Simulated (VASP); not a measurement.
Here is a VASP 6.6.1 calculation.

File POSCAR:

```
BaTe
1.0
    0.0000000000      3.5323868345      3.3638919825
    3.5323868345      0.0000000000      3.3638919825
    3.5323868345      3.5323868345      0.0000000000
Ba Te
1 1
Direct
    0.0000000000      0.0000000000      0.0000000000
    0.5000000000      0.5000000000      0.5000000000
```

The input INCAR.step1:

```
PREC     = Accurate       # precision mode
ENCUT    = 520            # plane-wave cutoff, eV
EDIFF    = 1E-5           # SCF threshold, eV
ISMEAR   = 0              # smearing method
SIGMA    = 0.01           # smearing width, eV
LREAL    = False          # projectors in reciprocal space
LASPH    = True           # aspherical terms in the spheres
NELM     = 80             # most SCF steps
ALGO     = Normal         # electronic algorithm
ISIF     = 2              # what is computed and relaxed
LWAVE    = True           # write WAVECAR
NBANDS   = 15             # bands
GGA      = PE             # functional
```

Contents of INCAR.step2:

```
PREC     = Accurate       # precision mode
ENCUT    = 520            # plane-wave cutoff, eV
EDIFF    = 1E-7           # SCF threshold, eV
ISMEAR   = 0              # smearing method
SIGMA    = 0.01           # smearing width, eV
LREAL    = False          # projectors in reciprocal space
LASPH    = True           # aspherical terms in the spheres
NELM     = 80             # most SCF steps
ALGO     = Normal         # electronic algorithm
ISIF     = 2              # what is computed and relaxed
LWAVE    = False          # write WAVECAR
LCHARG   = True           # write CHGCAR
GGA      = PE             # functional
LHFCALC  = True           # exact exchange
HFSCREEN = 0.2079         # screening, 1/A
PRECFOCK = Normal       
LELF     = True           # ELF
LVHAR    = True         
NBANDS   = 15             # bands
ISTART   = 1
```

The input KPOINTS:

```
Automatic mesh
0
Gamma
  4 4 4
```

Potentials or basis: VASP PAW PBE potentials, release 64 (Ba_sv, Te).

The run is started by

```sh
$ cat potpaw_PBE.64/Ba_sv/POTCAR potpaw_PBE.64/Te/POTCAR > POTCAR
$ cp INCAR.step1 INCAR
$ mpirun -np 1 vasp_std > vasp.out
$ cp INCAR.step2 INCAR
$ mpirun -np 1 vasp_std > vasp.out
```

Problem. Predict the pressure.

Solution. 1.9 GPa.

Problem. Predict the band gap on the k mesh.

Solution. 2.08 eV (least direct gap 2.51 eV).

Stress tensor (GPa, compression positive):
```
0.47 0.00 0.00
0.00 0.47 0.00
0.00 0.00 4.66
```

Caveat: the cell differs from its parent crystal (uniaxial z strain -4.8%); the PAW data sets were made with another functional, which shifts forces and pressure a little; spin-orbit coupling is left out, which moves the levels of the heavy elements. A k mesh can miss the band edges.

The HSE06 single point behind this (2 atoms in its input) took 11 min of wall time on one MPI rank of AMD EPYC 9R14 (Zen 4). The host was shared with other jobs, which can slow a run.
